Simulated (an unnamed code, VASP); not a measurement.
## Two plane-wave programs on ZrS

```
Zr S
1.0
     0.00231    2.59023    2.57848
     2.57127    0.00471    2.57608
     2.60343    2.61999   -0.02745
Zr S
1 1
Direct
  0.96531 0.01044 0.99769
  0.52237 0.46937 0.48833
```

Change from the starting cell: kmesh displaced: [6, 6, 6] Gamma-centred.

Alike in both runs: task single point; functional r2SCAN; k mesh 6 × 6 × 6; occupations gaussian, width 0.1 eV; no spin polarisation.

|  | VASP | unnamed code |
| --- | --- | --- |
| version | VASP 6.6.1 | unnamed code |
| potentials or method | VASP PAW PBE potentials, release 64 (Zr_sv, S), cutoff 520 eV | scalar-relativistic, plane waves, PAW |
| valence electrons in the cell | 18 | 18 |

```tsv
	VASP	unnamed code	unnamed code less VASP
gap on the k mesh at the Fermi level (eV)	none	none	-
pressure (GPa)	5.6	5.6	+0.01
traceless stress, the component that is largest in VASP (GPa)	2.15	2.13	-0.014
rms of the force components (eV/Å)	0.613	0.610	-0.0027
```

VASP's potentials were made for PBE, not for r2SCAN. Atom by atom the forces differ by 0.003 eV/Å (rms over components). A gap of «none» marks a metal or a gap that the smearing closes. The functional is the same, so the differences come from potentials, cutoffs and numerics.

Time and hardware:

- unnamed code: 7.9 s of wall time on 1 thread of an Intel Xeon Platinum 8559C (Emerald Rapids), started by `dft run input.yaml --threads 1 --pin off --max-ram 2560MiB --backend cpu --events-out ev --progress --plain --runs-dir out`.

Each run was timed once on a shared host, so it is rough. A time includes anything else that the run computed. The unnamed code was a development build. These times show the scale of the cost.
